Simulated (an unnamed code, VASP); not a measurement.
# Two plane-wave programs on Se

Contents of POSCAR:

```
Se
1.0
    6.6212196424      0.0000000000      0.0000000000
   -3.3106098212      5.7341444143      0.0000000000
    0.0000000000      0.0000000000      2.4133363215
Se
3
Direct
    1.0000000000      0.0000000000      0.0000000000
    0.3333333333      0.6666666667      0.5000000000
    0.6666666667      0.3333333333      0.5000000000
```

The input INCAR.step1:

```
ALGO     = Normal         # electronic algorithm
EDIFF    = 1E-4           # SCF threshold, eV
ENCUT    = 520            # plane-wave cutoff, eV
GGA      = PE             # functional
ISMEAR   = -1             # smearing method
LASPH    = True           # aspherical terms in the spheres
LCHARG   = False          # write CHGCAR
LREAL    = False          # projectors in reciprocal space
LWAVE    = True           # write WAVECAR
NBANDS   = 16             # bands
NELM     = 60             # most SCF steps
PREC     = Accurate       # precision mode
SIGMA    = 0.1            # smearing width, eV
```

File INCAR.step2:

```
ALGO     = Normal         # electronic algorithm
EDIFF    = 1E-6           # SCF threshold, eV
ENCUT    = 520            # plane-wave cutoff, eV
ISIF     = 2              # what is computed and relaxed
ISMEAR   = -1             # smearing method
ISTART   = 1            
LASPH    = True           # aspherical terms in the spheres
LCHARG   = False          # write CHGCAR
LMIXTAU  = True         
LREAL    = False          # projectors in reciprocal space
LWAVE    = False          # write WAVECAR
METAGGA  = R2SCAN         # meta-GGA
NBANDS   = 16             # bands
NELM     = 60             # most SCF steps
PREC     = Accurate       # precision mode
SIGMA    = 0.1            # smearing width, eV
```

Contents of KPOINTS:

```
k-points
0
Gamma
  7 7 15
```

Input for the unnamed code:

```yaml
crystal:
  lattice:
    - [6.6212196424, 0.0, 0.0]
    - [-3.3106098212, 5.7341444143, 0.0]
    - [0.0, 0.0, 2.4133363215]
  atoms:
    - { symbol: Se, position: [1.0, 0.0, 0.0] }
    - { symbol: Se, position: [0.3333333333, 0.6666666667, 0.5] }
    - { symbol: Se, position: [0.6666666667, 0.3333333333, 0.5] }
hamiltonian:
  xc: r2scan
  pseudopotentials:
    kind: paw
    paw:
      Se: "pseudopotentials/Se.paw"
basis:
  ecutwfc: 500
  fft_grid_basis: typed
kpoints:
  mp_grid: { grid: [7, 7, 15], shift: [0, 0, 0] }
magnetization:
  spin_polarized: false
scf:
  occupations: { method: fermi_dirac, width: 0.1 }
  lower_state_search: "off"
output:
  stress: true
```

Alike in both runs: task single point; functional r2SCAN; k mesh 7 × 7 × 15; occupations fermi-dirac, width 0.1 eV; no spin polarisation.

```csv
,VASP,unnamed code
version,VASP 6.6.1,unnamed code
potentials or method,"VASP PAW PBE potentials, release 64 (Se)","plane waves (500 eV) with PAW, scalar-relativistic"
plane-wave cutoff (eV),520,500
valence electrons in the cell,18,48
```

```csv
,VASP,unnamed code,unnamed code less VASP
pressure (GPa),-0.8,-0.8,+0.02
"traceless stress, the component that is largest in VASP (GPa)",-1.13,-1.10,+0.035
```

VASP's potentials were made for PBE, not for r2SCAN. The functional is the same, so the differences come from potentials, cutoffs and numerics. VASP's potentials hold 18 valence electrons a cell and the unnamed code's 48, so a difference there can come from the potentials and not from the codes.

Cost of the runs:

- unnamed code: 25 s of wall time on 1 thread of an Intel Xeon Platinum 8259CL (Skylake/Cascade Lake), started by `dft run input.yaml --threads 1 --pin off --max-ram 3584MiB --backend cpu --events-out ev --progress --plain --runs-dir out`.

Each run was timed once on a host shared with other jobs, which can slow it. A time includes anything else that the run computed. The unnamed code was a development build.
